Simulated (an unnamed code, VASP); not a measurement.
## Pd: VASP beside the unnamed code

```
Pd
1.0
    -1.66591    1.66591    1.66591
     1.66591   -1.66591    1.66591
     1.66591    1.66591   -1.66591
Pd
1
Direct
  0.00000 0.00000 0.00000
```

Alike in both runs: task single point; functional PBEsol; k mesh 8 × 8 × 8; occupations gaussian, width 0.1 eV; no spin polarisation.

|  | VASP | unnamed code |
| --- | --- | --- |
| version | VASP 6.6.1 | unnamed code |
| potentials or method | VASP PAW PBE potentials, release 64 (Pd), cutoff 500 eV | scalar-relativistic, plane waves, PAW |
| valence electrons in the cell | 10 | 18 |

The unnamed code gave:

```
gap on the k mesh at the Fermi level (eV) : none
pressure (GPa)                            : -24.3
```

Question: What did VASP give for the same quantities?

Answer: gap on the k mesh at the Fermi level (eV): none; pressure (GPa): -24.2.

VASP's potentials were made for PBE, not for PBEsol. A gap of «none» marks a metal or a gap that the smearing closes. With one functional, cell and mesh, what is left measures potentials, basis and numerics. VASP's potentials hold 10 valence electrons a cell and the unnamed code's 18, so a difference there can come from the potentials and not from the codes.
